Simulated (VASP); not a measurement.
Crystal: SiC.

```
Si C
1.0
     3.07624    0.00000    0.00000
    -1.53812    2.66411    0.00000
     0.00000    0.00000    5.04720
Si C
2 2
Direct
  0.33333 0.66667 0.00458
  0.66667 0.33333 0.50458
  0.33333 0.66667 0.38042
  0.66667 0.33333 0.88042
```

Base run:

* Program: VASP 6.6.1
* Functional: PBEsol
* Dispersion: D3(BJ)
* Potentials or basis: VASP PAW PBE potentials, release 64 (Si, C)
* Cutoff: 600 eV
* k mesh: 8 × 8 × 6
* Occupations: gaussian, width 0.05 eV
* Spin: no spin polarisation

Its results: band gap on the k mesh 2.37 eV (least direct gap 3.85 eV); pressure -3.6 GPa.

The run is repeated on the same cell with these changes: functional from PBEsol to revPBE; dispersion from D3(BJ) to D4. What comes out?

Band gap on the k mesh 2.56 eV (least direct gap 3.99 eV); pressure -3.7 GPa.

Several settings changed at once.

Caveats: the cell stands under tension; the PAW data sets were made with another functional, which shifts forces and pressure a little.

A k mesh can miss the band edges.

Wall time of the runs with 4 atoms in the input: PBEsol+D3(BJ) single point, 14 s; revPBE+D4 single point, 15 s. They ran on one MPI rank of AMD EPYC 9R45 (Zen 5). Launch command: `mpirun -np 1 vasp_std > vasp.out`. Each time covers all that its run computed. The hosts were shared, so the times are rough.
